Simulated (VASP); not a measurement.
# ReBi (F-43m) in VASP: notebook, part 2 of 2

VASP 6.6.1.

## (4) Single point, PBEsol (29.45 Å³/atom)

This run uses another cell than the first one, of 29.45 Å³/atom.

Contents of INCAR:

```
SYSTEM = ReBi
PREC = Accurate
ENCUT = 520
EDIFF = 1E-6
ISMEAR = 0
SIGMA = 0.05
LREAL = .False.
LASPH = .True.
NELM = 80
ALGO = Fast
ISIF = 2
LWAVE = .False.
LCHARG = .False.
GGA = PS
NBANDS = 18
```

Contents of KPOINTS:

```
Automatic mesh
0
Gamma
  10 10 10
  0 0 0
```

Contents of POSCAR:

```
ReBi
1.0
    0.0000000000      3.0880372018      3.0880372018
    3.0880372018      0.0000000000      3.0880372018
    3.0880372018      3.0880372018      0.0000000000
Re Bi
1 1
Direct
    0.0000000000      0.0000000000      0.0000000000
    0.2500000000      0.2500000000      0.2500000000
```

Potentials or basis: VASP PAW PBE potentials, release 64 (Re, Bi_d).

Run with:

```sh
> cat potpaw_PBE.64/Re/POTCAR potpaw_PBE.64/Bi_d/POTCAR > POTCAR
> mpirun -np 1 vasp_std > vasp.out
```

OUTCAR:

```text
SYSTEM = ReBi
   PREC = Accurate
   ENCUT = 520
   EDIFF = 1E-6
   ISMEAR = 0
   LREAL = .False.
   LASPH = .True.
   NELM = 80
   ISIF = 2
   GGA = PS

 ion  position               nearest neighbor table
   1  0.000  0.000  0.000-   2 2.67   2 2.67   2 2.67   2 2.67
   2  0.250  0.250  0.250-   1 2.67   1 2.67   1 2.67   1 2.67

  LATTYP: Found a face centered cubic cell.
 ALAT       =     6.1760744036

  Lattice vectors:

 A1 = (   0.0000000000,   3.0880372018,   3.0880372018)
 A2 = (   3.0880372018,   0.0000000000,   3.0880372018)
 A3 = (   3.0880372018,   3.0880372018,   0.0000000000)

Analysis of symmetry for initial positions (statically):
=====================================================================
 Subroutine PRICEL returns:
 Original cell was already a primitive cell.

 Routine SETGRP: Setting up the symmetry group for a
 face centered cubic supercell.

 Subroutine GETGRP returns: Found 24 space group operations
 (whereof 24 operations were pure point group operations)
 out of a pool of 48 trial point group operations.

The static configuration has the point symmetry T_d .

Analysis of symmetry for dynamics (positions and initial velocities):
[... 161 lines left out ...]

 val. band max:        4.4062305254   @ k =   0.4000   0.4000   0.0000
 cond. band min:       4.4235553046   @ k =   0.5000   0.5000   0.0000
 fundamental gap:      0.0173247791
 Fermi energy:         4.4153401362

 k-point     1 :       0.0000    0.0000    0.0000
  band No.  band energies     occupation
      1     -17.6212      2.00000
      2     -17.6212      2.00000
      3     -17.6212      2.00000
      4     -17.5745      2.00000
      5     -17.5745      2.00000
      6      -7.2291      2.00000
[... 481 lines left out ...]
      5     -17.5632      2.00000
      6      -6.2505      2.00000
[... 10 lines left out ...]
     17      14.2574      0.00000
     18      15.2602      0.00000

 [... further k-points ...]

------------------------ aborting loop because EDIFF is reached ----------------------------------------

  FORCE on cell =-STRESS in cart. coord.  units (eV):
  Direction    XX          YY          ZZ          XY          YZ          ZX
  --------------------------------------------------------------------------------------
  -------------------------------------------------------------------------------------
  Total       -0.6448543     -0.6448543     -0.6448543     -0.0000000     -0.0000000      0.0000000
  in kB      -17.5426253    -17.5426253    -17.5426253     -0.0000000     -0.0000000      0.0000000
  external PRESSURE =     -17.5426253 kB  Pullay stress =       0.0000000 kB

 VOLUME and BASIS-vectors are now :
 -----------------------------------------------------------------------------
  energy-cutoff  :      520.00
  volume of cell :       58.89
      direct lattice vectors                 reciprocal lattice vectors
     0.000000000  3.088037202  3.088037202    -0.161915148  0.161915148  0.161915148
     3.088037202  0.000000000  3.088037202     0.161915148 -0.161915148  0.161915148
     3.088037202  3.088037202  0.000000000     0.161915148  0.161915148 -0.161915148

 POSITION                                       TOTAL-FORCE (eV/Angst)
 -----------------------------------------------------------------------------------
      0.00000      0.00000      0.00000         0.000000      0.000000      0.000000
      1.54402      1.54402      1.54402        -0.000000     -0.000000     -0.000000
 -----------------------------------------------------------------------------------
    total drift:                                0.000000      0.000000      0.000000

  FREE ENERGIE OF THE ION-ELECTRON SYSTEM (eV)
  ---------------------------------------------------
  free  energy   TOTEN  =       -13.4079171039 eV

  energy  without entropy=      -13.4010636467  energy(sigma->0) =      -13.40449038
```

stdout:

```text
POSCAR found type information on POSCAR ReBi
 POSCAR found :  2 types and       2 ions
 scaLAPACK will be used
 -----------------------------------------------------------------------------
|                                                                             |
|                                                                             |
|     You enforced a specific xc type in the INCAR file but a different       |
|     I HOPE YOU KNOW WHAT YOU ARE DOING!                                     |
|                                                                             |
 -----------------------------------------------------------------------------

 LDA part: xc-table for (Slater+PW92), standard interpolation
 POSCAR, INCAR and KPOINTS ok, starting setup
 FFT: planning ... GRIDC
 FFT: planning ... GRID_SOFT
 FFT: planning ... GRID
 WAVECAR not read
 entering main loop
```

Wall time 36 s (1 thread of AMD EPYC 9R45 (Zen 5), shared host); peak memory 0.18 GiB.

Results:

* Free energy: -13.4079 eV
* Pressure: -1.8 GPa
* Band gap on the k mesh: zero (bands 11 and 12 overlap by 0.03 eV)

Caveat: the PAW data sets were made with another functional, which shifts forces and pressure a little; spin-orbit coupling is left out, which moves the levels of the heavy elements.

## (5) Single point, PBEsol (30.02 Å³/atom)

This run uses another cell than the first one, of 30.02 Å³/atom.

Contents of INCAR:

```
PREC = Accurate
ENCUT = 520
EDIFF = 1E-6
ISMEAR = 0
SIGMA = 0.05
LREAL = F
LASPH = T
NELM = 100
ALGO = Normal
ISIF = 2
LWAVE = F
LCHARG = F
GGA = PS
NBANDS = 18
```

Contents of KPOINTS:

```
Automatic mesh
0
Gamma
  10 10 10
```

Contents of POSCAR:

```
ReBi
1.0
    0.0000000000      3.1080899533      3.1080899533
    3.1080899533      0.0000000000      3.1080899533
    3.1080899533      3.1080899533      0.0000000000
Re Bi
1 1
Direct
    0.0000000000      0.0000000000      0.0000000000
    0.2500000000      0.2500000000      0.2500000000
```

Potentials or basis: VASP PAW PBE potentials, release 64 (Re, Bi_d).

Run with:

```sh
> cat potpaw_PBE.64/Re/POTCAR potpaw_PBE.64/Bi_d/POTCAR > POTCAR
> mpirun -np 1 vasp_std > vasp.out
```

OUTCAR:

```text
PREC = Accurate
   ENCUT = 520
   EDIFF = 1E-6
   ISMEAR = 0
   LREAL = F
   LASPH = T
   NELM = 100
   ISIF = 2
   GGA = PS

 ion  position               nearest neighbor table
   1  0.000  0.000  0.000-   2 2.69   2 2.69   2 2.69   2 2.69
   2  0.250  0.250  0.250-   1 2.69   1 2.69   1 2.69   1 2.69

  LATTYP: Found a face centered cubic cell.
 ALAT       =     6.2161799066

  Lattice vectors:

 A1 = (   0.0000000000,   3.1080899533,   3.1080899533)
[... 691 lines left out ...]
------------------------ aborting loop because EDIFF is reached ----------------------------------------

  FORCE on cell =-STRESS in cart. coord.  units (eV):
  Direction    XX          YY          ZZ          XY          YZ          ZX
  --------------------------------------------------------------------------------------
  -------------------------------------------------------------------------------------
  Total       -1.2340822     -1.2340822     -1.2340822      0.0000000      0.0000000      0.0000000
  in kB      -32.9263775    -32.9263775    -32.9263775      0.0000000      0.0000000      0.0000000
  external PRESSURE =     -32.9263775 kB  Pullay stress =       0.0000000 kB

 VOLUME and BASIS-vectors are now :
 -----------------------------------------------------------------------------
  energy-cutoff  :      520.00
  volume of cell :       60.05
      direct lattice vectors                 reciprocal lattice vectors
     0.000000000  3.108089953  3.108089953    -0.160870505  0.160870505  0.160870505
     3.108089953  0.000000000  3.108089953     0.160870505 -0.160870505  0.160870505
     3.108089953  3.108089953  0.000000000     0.160870505  0.160870505 -0.160870505

 POSITION                                       TOTAL-FORCE (eV/Angst)
 -----------------------------------------------------------------------------------
      0.00000      0.00000      0.00000        -0.000000     -0.000000     -0.000000
      1.55404      1.55404      1.55404         0.000000      0.000000      0.000000
 -----------------------------------------------------------------------------------
    total drift:                                0.000000      0.000000      0.000000

  FREE ENERGIE OF THE ION-ELECTRON SYSTEM (eV)
  ---------------------------------------------------
  free  energy   TOTEN  =       -13.3901150132 eV

  energy  without entropy=      -13.3830693708  energy(sigma->0) =      -13.38659219
```

Run time: 37 s. Hardware: 1 thread of AMD EPYC 9R45 (Zen 5), shared host; peak memory 0.2 GiB.

What came out:

```yaml
Free_energy: -13.3901 eV
Pressure: -3.3 GPa
Band_gap_on_the_k_mesh: zero (bands 11 and 12 overlap by 0.04 eV)
```

Caveat: the cell stands under tension; the PAW data sets were made with another functional, which shifts forces and pressure a little; spin-orbit coupling is left out, which moves the levels of the heavy elements.

## (6) The runs side by side

```tsv
cell	gap on the mesh (eV)	pressure (GPa)
a = 4.280 Å, angles 60.0°, 2 atoms	-	4.1
a = 4.309 Å, angles 60.0°, 2 atoms	none	1.9
a = 4.367 Å, angles 60.0°, 2 atoms	none	-1.8
a = 4.396 Å, angles 60.0°, 2 atoms	none	-3.3
```

Alike in all rows: task single point; level PBEsol; potentials or basis VASP PAW PBE potentials, release 64 (Re, Bi_d); no spin polarisation; k mesh 10 × 10 × 10; cutoff (eV) 520; smearing gaussian 0.05 eV.

Caveats: the PAW data sets were made with another functional, which shifts forces and pressure a little; spin-orbit coupling is left out, which moves the levels of the heavy elements; the cell stands under pressure (at least some runs); the cell stands under tension (at least some runs).

Absolute energies hang on the potentials; compare differences alone.
